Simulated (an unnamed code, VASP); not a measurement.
## AlAs: VASP and the unnamed code over several settings

```
CELL_PARAMETERS angstrom
0.00000 2.84914 2.84914
2.84914 0.00000 2.84914
2.84914 2.84914 0.00000
ATOMIC_POSITIONS crystal
As 0.75000 0.75000 0.75000
Al 0.00000 0.00000 0.00000
```

Single points on this cell with VASP 6.6.1 and the unnamed code. Each row is one pair of runs. Alike in all rows: spin: off; k mesh: 8 × 8 × 8; smearing: fermi-dirac, width 0.05 eV.

| level | VASP's potentials, cutoff | unnamed code's potentials, cutoff | gap on the k mesh at the Fermi level (eV), VASP | gap on the k mesh at the Fermi level (eV), the unnamed code | least direct gap on the mesh (eV), VASP | least direct gap on the mesh (eV), the unnamed code | pressure (GPa), VASP | pressure (GPa), the unnamed code |
| --- | --- | --- | --- | --- | --- | --- | --- | --- |
| RPBE+D4 | VASP PAW PBE potentials, release 64 (As, Al), 500 eV | unnamed-code PAW, 420 eV | 1.55 | 1.56 | 2.04 | 2.03 | -2.3 | -2.4 |
| PBE exchange alone | VASP PAW PBE potentials, release 64 (As, Al), 500 eV | unnamed-code PAW, 420 eV | 1.70 | 1.71 | 2.01 | 2.00 | 9.0 | 8.6 |
| PBE+D3(BJ) | VASP PAW PBE potentials, release 64 (As, Al), 500 eV | unnamed-code PAW, 420 eV | 1.47 | 1.48 | 1.90 | 1.90 | -1.1 | -1.2 |
| BLYP | VASP PAW PBE potentials, release 64 (As, Al), 500 eV | unnamed-code PAW, 420 eV | 1.72 | 1.73 | 1.95 | 1.91 | 3.8 | 3.4 |
| r2SCAN | VASP PAW PBE potentials, release 64 (As, Al), 550 eV | unnamed-code PAW, 500 eV | 1.82 | 1.83 | 2.54 | 2.54 | -0.8 | -0.8 |

Gap on the k mesh at the fermi level (eV): the two programs differ by at most 0.015; least direct gap on the mesh (eV): the two programs differ by at most 0.035; pressure (GPa): the two programs differ by at most 0.41.

VASP's potentials hold 8 valence electrons a cell and the unnamed code's 18, so a difference there can come from the potentials and not from the codes.

Wall times: RPBE+D4 single point in the unnamed code, 0.55 s on 2 threads; BLYP single point in the unnamed code, 0.94 s on 2 threads. Between them, the runs used 1 to 2 threads of various AMD EPYC, Arm Neoverse and Intel Xeon processors. The hosts were shared, so the times are rough. The unnamed code was a development build.
